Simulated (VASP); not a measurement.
# HgTe (P3_221) in VASP: single point with PBEsol

Aim: the single point of HgTe with PBEsol.

All numbers are computed with VASP 6.6.1; they aren't measurements. Logs are shortened: lines on timing, memory, paths and dates and some standing lists are left out, and cuts for length are marked.

## Step 1: The cell of the first run

The structure is trigonal, space group P3_221 (No. 154). Conventional cell: a = 4.511 Å, b = 4.511 Å, c = 10.161 Å, α = 90.00°, β = 90.00°, γ = 120.00°. Within 3.7 Å of Hg (site symmetry 2) lie 6 Te at 2.74 to 3.61 Å. Te (site symmetry 2) has 6 Hg at 2.74 to 3.61 Å within 3.7 Å.

## Step 2: Single point, PBEsol

Contents of INCAR:

```
SYSTEM = HgTe
ALGO = Normal
EDIFF = 1E-6
ENCUT = 520
GGA = PS
ISIF = 2
ISMEAR = 0
LASPH = .True.
LCHARG = .True.
LELF = .True.
LREAL = .False.
LVHAR = .True.
LWAVE = .False.
NBANDS = 36
NELM = 100
PREC = Accurate
SIGMA = 0.02
```

Contents of KPOINTS:

```
k-points
0
Gamma
  12 12 4
  0 0 0
```

Contents of POSCAR:

```
HgTe
1.0
    4.5111783451      0.0000000000      0.0000000000
   -2.2555891726      3.9067950479      0.0000000000
    0.0000000000      0.0000000000     10.1606061962
Hg Te
3 3
Direct
    0.6441468954      0.6441468954      0.0000000000
    0.3558531046      0.0000000000      0.6666666667
    0.0000000000      0.3558531046      0.3333333333
    0.5411585444      0.5411585444      0.5000000000
    0.4588414556      0.0000000000      0.1666666667
    0.0000000000      0.4588414556      0.8333333333
```

Potentials or basis: VASP PAW PBE potentials, release 64 (Hg, Te).

Started as:

```sh
$ cat potpaw_PBE.64/Hg/POTCAR potpaw_PBE.64/Te/POTCAR > POTCAR
$ mpirun -np 1 vasp_std > vasp.out
```

OUTCAR:

```text
SYSTEM = HgTe
   EDIFF = 1E-6
   ENCUT = 520
   GGA = PS
   ISIF = 2
   ISMEAR = 0
   LASPH = .True.
   LREAL = .False.
   NELM = 100
   PREC = Accurate

 ion  position               nearest neighbor table
   1  0.644  0.644  0.000-   6 2.74   5 2.74   6 3.10   5 3.10   5 3.61   6 3.61
   2  0.356  0.000  0.667-   6 2.74   4 2.74   6 3.10   4 3.10   6 3.61   4 3.61
   3  0.000  0.356  0.333-   5 2.74   4 2.74   5 3.10   4 3.10   5 3.61   4 3.61
   4  0.541  0.541  0.500-   3 2.74   2 2.74   3 3.10   2 3.10   2 3.61   3 3.61
   5  0.459  0.000  0.167-   3 2.74   1 2.74   3 3.10   1 3.10   3 3.61   1 3.61
   6  0.000  0.459  0.833-   2 2.74   1 2.74   2 3.10   1 3.10   2 3.61   1 3.61

  LATTYP: Found a hexagonal cell.
 ALAT       =     4.5111783451
 C/A-ratio  =     2.2523175585

  Lattice vectors:

 A1 = (   4.5111783451,   0.0000000000,   0.0000000000)
 A2 = (  -2.2555891726,   3.9067950479,   0.0000000000)
 A3 = (   0.0000000000,   0.0000000000,  10.1606061962)

Analysis of symmetry for initial positions (statically):
=====================================================================
 Subroutine PRICEL returns:
 Original cell was already a primitive cell.

 Routine SETGRP: Setting up the symmetry group for a
 hexagonal supercell.

 Subroutine GETGRP returns: Found  6 space group operations
 (whereof  2 operations were pure point group operations)
 out of a pool of 24 trial point group operations.

The static configuration has the point symmetry C_2 .
 The point group associated with its full space group is D_3 .

Analysis of symmetry for dynamics (positions and initial velocities):
=====================================================================
 Subroutine PRICEL returns:
 Original cell was already a primitive cell.

 Routine SETGRP: Setting up the symmetry group for a
 hexagonal supercell.

 Subroutine GETGRP returns: Found  6 space group operations
 (whereof  2 operations were pure point group operations)
 out of a pool of 24 trial point group operations.

The dynamic configuration has the point symmetry C_2 .
 The point group associated with its full space group is D_3 .

 Subroutine INISYM returns: Found  6 space group operations
 (whereof  2 operations are pure point group operations),
 and found     1 'primitive' translations

----------------------------------------------------------------------------------------

                                     Primitive cell

  volume of cell :     179.0731

  direct lattice vectors                    reciprocal lattice vectors
     4.511178345  0.000000000  0.000000000     0.221671573  0.127982142  0.000000000
    -2.255589173  3.906795048  0.000000000     0.000000000  0.255964285  0.000000000
     0.000000000  0.000000000 10.160606196     0.000000000  0.000000000  0.098419325

  length of vectors
     4.511178345  4.511178345 10.160606196     0.255964285  0.255964285  0.098419325

  position of ions in fractional coordinates (direct lattice)
     0.644146895  0.644146895  0.000000000
     0.355853105  0.000000000  0.666666667
     0.000000000  0.355853105  0.333333333
     0.541158544  0.541158544  0.500000000
     0.458841456  0.000000000  0.166666667
     0.000000000  0.458841456  0.833333333

  ion indices of the primitive-cell ions
   primitive index   ion index
                 1           1
                 2           2
                 3           3
                 4           4
                 5           5
                 6           6

----------------------------------------------------------------------------------------

 KPOINTS: k-points

Automatic generation of k-mesh.
 Grid dimensions read from file:
 generate k-points for:   12   12    4

 Generating k-lattice:

  Cartesian coordinates                     Fractional coordinates (reciprocal lattice)
     0.018472631  0.010665179  0.000000000     0.083333333 -0.000000000  0.000000000
     0.000000000  0.021330357  0.000000000     0.000000000  0.083333333  0.000000000
     0.000000000  0.000000000  0.024604831     0.000000000  0.000000000  0.250000000

  Length of vectors
     0.021330357  0.021330357  0.024604831

  Shift w.r.t. Gamma in fractional coordinates (k-lattice)
     0.000000000  0.000000000  0.000000000

 Subroutine IBZKPT returns following result:
 ===========================================

 Found     69 irreducible k-points:

 Following reciprocal coordinates:
            Coordinates               Weight
  0.000000  0.000000  0.000000      1.000000
  0.083333  0.000000  0.000000      6.000000
  0.166667  0.000000  0.000000      6.000000
  0.250000  0.000000  0.000000      6.000000
  0.333333 -0.000000  0.000000      6.000000
  0.416667 -0.000000  0.000000      6.000000
[... 16 lines left out ...]
  0.166667  0.000000  0.250000      6.000000
  0.000000  0.166667  0.250000      6.000000
 [... further k-points ...]
   k-points           NKPTS =     69   k-points in BZ     NKDIM =     69   number of bands    NBANDS=     36
   number of dos      NEDOS =    301   number of ions     NIONS =      6
   total plane-waves  NPLWV = 103680
   dimension x,y,z NGX =    36 NGY =   36 NGZ =   80
   dimension x,y,z NGXF=    72 NGYF=   72 NGZF=  160
   ions per type =               3   3
   NGX,Y,Z   is equivalent  to a cutoff of  13.27, 13.27, 13.09 a.u.
   NGXF,Y,Z  is equivalent  to a cutoff of  26.53, 26.53, 26.18 a.u.
 SYSTEM =  HgTe
   PREC   = accura    normal or accurate (medium, high low for compatibility)
   ISTART =      0    job   : 0-new  1-cont  2-samecut
   ICHARG =      2    charge: 1-file 2-atom 10-const
   ISPIN  =      1    spin polarized calculation?
   LNONCOLLINEAR =      F non collinear calculations
   LSORBIT =      F    spin-orbit coupling
   LASPH  =      T    aspherical Exc in radial PAW
   ENCUT  =  520.0 eV  38.22 Ry    6.18 a.u.   8.39  8.39 18.89*2*pi/ulx,y,z
   NELM   =    100;   NELMIN=  2; NELMDL= -5     # of ELM steps
   EDIFF  = 0.1E-05   stopping-criterion for ELM
   LREAL  =      F    real-space projection
   EDIFFG = 0.1E-04   stopping-criterion for IOM
   NSW    =      0    number of steps for IOM
   IBRION =     -1    ionic relax: 0-MD 1-quasi-New 2-CG
   NFREE  =      0    steps in history (QN), initial steepest desc. (CG)
   ISIF   =      2    stress and relaxation
   ISYM   =      2    0-nonsym 1-usesym 2-fastsym
   POTIM  = 0.5000    time-step for ionic-motion
   TEBEG  =    0.0;   TEEND  =   0.0 temperature during run
   PSTRESS=    0.0 pullay stress
   NELECT =      54.0000    total number of electrons
   NUPDOWN=      -1.0000    fix difference up-down
   EMIN   =  10.00;   EMAX   =-10.00  energy-range for DOS
   EFERMI =   0.00;   METHOD = LEGACY
   ISMEAR =     0;   SIGMA  =   0.02  broadening in eV -4-tet -1-fermi 0-gaus
   EFERMI_NEDOS =   21; number of points for ismear=-14 and -15
   IALGO  =     38    algorithm
   IMIX   =      4    mixing-type and parameters
     AMIX     =   0.40;   BMIX     =  1.00
     AMIX_MAG =   1.60;   BMIX_MAG =  1.00
  volume/ion in A,a.u.               =      29.85       201.41
  Fermi-wavevector in a.u.,A,eV,Ry     =   1.097815  2.074570 16.397724  1.205199
  Thomas-Fermi vector in A             =   2.234182
   LORBIT       =      0    0 simple, 1 ext, 2 COOP (PROOUT), +10 PAW based schemes
   GGA     = PS    functional components
   LHFCALC =     F    Hartree Fock is set to
   AEXX    =    0.0000 exact exchange contribution
   IVDW    =     0    specifies the selected vdW correction
   LEPSILON=     F    determine dielectric tensor
   LRPA    =     F    only Hartree local field effects (RPA)
 non-spin polarized calculation
 Gauss-broadening in eV      SIGMA  =   0.02
  energy-cutoff  :      520.00
  volume of cell :      179.07
 maximum number of plane-waves:      4891
 NGX is ok and might be reduce to    36
   NGX = 17   NGY = 17   NGZ = 37

 number of electron      54.0000001 magnetization

 Free energy of the ion-electron system (eV)
  ---------------------------------------------------
  ext. energy  EPLUGINS =         0.00000000
  ---------------------------------------------------
  free energy    TOTEN  =       -12.88601049 eV

  energy without entropy =      -12.88601049  energy(sigma->0) =      -12.88601049

 E-fermi :   4.0787     XC(G=0):  -9.7275

 val. band max:        3.9929554279   @ k =   0.0000   0.0000   0.5000
 cond. band min:       4.3280117000   @ k =   0.0000   0.0000   0.0000
 fundamental gap:      0.3350562721
 Fermi energy:         4.0787329049

 k-point     1 :       0.0000    0.0000    0.0000
  band No.  band energies     occupation
      1      -8.3248      2.00000
      2      -7.3942      2.00000
      3      -7.3942      2.00000
      4      -3.4888      2.00000
      5      -3.4888      2.00000
      6      -3.2384      2.00000
[... 28 lines left out ...]
     35       8.3919      0.00000
     36       9.3307      0.00000

 k-point     2 :       0.0833    0.0000    0.0000
  band No.  band energies     occupation
      1      -8.2832      2.00000
      2      -7.3849      2.00000
      3      -7.3752      2.00000
      4      -3.5015      2.00000
      5      -3.4978      2.00000
      6      -3.2570      2.00000
[... 28 lines left out ...]
     35       8.6624      0.00000
     36       9.6973      0.00000

 k-point     3 :       0.1667    0.0000    0.0000
  band No.  band energies     occupation
      1      -8.1637      2.00000
      2      -7.3619      2.00000
      3      -7.3222      2.00000
      4      -3.5199      2.00000
      5      -3.5038      2.00000
      6      -3.2471      2.00000
[... 28 lines left out ...]
     35       8.9389      0.00000
     36       9.3652      0.00000

 k-point     4 :       0.2500    0.0000    0.0000
  band No.  band energies     occupation
      1      -7.9834      2.00000
      2      -7.3371      2.00000
      3      -7.2479      2.00000
      4      -3.5193      2.00000
      5      -3.4903      2.00000
      6      -3.2372      2.00000
[... 28 lines left out ...]
     35       9.2748      0.00000
     36       9.6160      0.00000

 k-point     5 :       0.3333   -0.0000    0.0000
  band No.  band energies     occupation
      1      -7.7733      2.00000
      2      -7.3244      2.00000
      3      -7.1735      2.00000
      4      -3.4958      2.00000
      5      -3.4606      2.00000
      6      -3.2453      2.00000
[... 655 lines left out ...]
 k-point    22 :       0.0000    0.0833    0.2500
  band No.  band energies     occupation
      1      -8.2171      2.00000
      2      -7.7324      2.00000
      3      -7.0641      2.00000
      4      -3.7023      2.00000
      5      -3.3673      2.00000
      6      -3.2725      2.00000
[... 28 lines left out ...]
     35       8.9779      0.00000
     36       9.6149      0.00000

 k-point    23 :       0.1667    0.0000    0.2500
  band No.  band energies     occupation
      1      -8.1051      2.00000
      2      -7.6490      2.00000
      3      -7.0754      2.00000
      4      -3.6897      2.00000
      5      -3.3482      2.00000
      6      -3.2390      2.00000
[... 28 lines left out ...]
     35       8.9335      0.00000
     36       9.1062      0.00000

 k-point    24 :       0.0000    0.1667    0.2500
  band No.  band energies     occupation
      1      -8.0999      2.00000
      2      -7.6639      2.00000
      3      -7.0626      2.00000
      4      -3.6918      2.00000
      5      -3.3570      2.00000
      6      -3.2631      2.00000
[... 28 lines left out ...]
     35       9.0538      0.00000
     36       9.6378      0.00000

 [... further k-points ...]
[... 5 lines left out ...]
  --------------------------------------------------------------------------------------
  -------------------------------------------------------------------------------------
  Total        0.2292179      0.2292179      0.2238323     -0.0000000      0.0000000     -0.0000000
  in kB        2.0508266      2.0508266      2.0026413     -0.0000000      0.0000000     -0.0000000
  external PRESSURE =       2.0347648 kB  Pullay stress =       0.0000000 kB

 VOLUME and BASIS-vectors are now :
 -----------------------------------------------------------------------------
  energy-cutoff  :      520.00
  volume of cell :      179.07
      direct lattice vectors                 reciprocal lattice vectors
     4.511178345  0.000000000  0.000000000     0.221671573  0.127982142  0.000000000
    -2.255589173  3.906795048  0.000000000     0.000000000  0.255964285  0.000000000
     0.000000000  0.000000000 10.160606196     0.000000000  0.000000000  0.098419325

 POSITION                                       TOTAL-FORCE (eV/Angst)
 -----------------------------------------------------------------------------------
      1.45293      2.51655      0.00000        -0.005141     -0.008904     -0.000000
      1.60532      0.00000      6.77374         0.010282      0.000000     -0.000000
     -0.80266      1.39025      3.38687        -0.005141      0.008904      0.000000
      1.22063      2.11420      5.08030         0.018358      0.031796     -0.000000
      2.06992      0.00000      1.69343        -0.036715      0.000000     -0.000000
     -1.03496      1.79260      8.46717         0.018358     -0.031796      0.000000
 -----------------------------------------------------------------------------------
    total drift:                               -0.000002     -0.000004      0.000000

  FREE ENERGIE OF THE ION-ELECTRON SYSTEM (eV)
  ---------------------------------------------------
  free  energy   TOTEN  =       -12.8860104867 eV

  energy  without entropy=      -12.8860104867  energy(sigma->0) =      -12.88601049
```

Run time: 12 min. Hardware: 1 thread of Intel Xeon 8259CL, shared host; peak memory 0.55 GiB.

What came out:

```
Free energy            : -12.8860 eV
Pressure               : 0.2 GPa
Largest force          : 0.037 eV/Å
Band gap on the k mesh : 0.34 eV (least direct gap 0.56 eV)
```

Forces on the atoms (eV/Å):
```
Hg  -0.005 -0.009  0.000
Hg   0.010  0.000  0.000
Hg  -0.005  0.009  0.000
Te   0.018  0.032  0.000
Te  -0.037  0.000  0.000
Te   0.018 -0.032  0.000
```

Levels at points of the mesh, in eV from the valence-band top:
```tsv
k point	band 24	band 25	band 26	band 27	band 28	band 29	band 30	band 31
(0.00, 0.00, 0.00)	-1.21	-0.25	-0.25	-0.22	0.34	2.06	2.06	3.22
(0.50, 0.00, 0.00)	-2.30	-1.57	-1.18	-0.97	0.47	1.24	1.66	2.74
(0.00, 0.00, 0.50)	-1.26	-0.29	-0.29	0.00	1.33	1.33	1.99	2.69
(0.50, 0.00, 0.50)	-2.09	-2.08	-1.25	-0.99	0.78	1.28	2.35	2.86
```

Caveat: the PAW data sets were made with another functional, which shifts forces and pressure a little; spin-orbit coupling is left out, which moves the levels of the heavy elements.
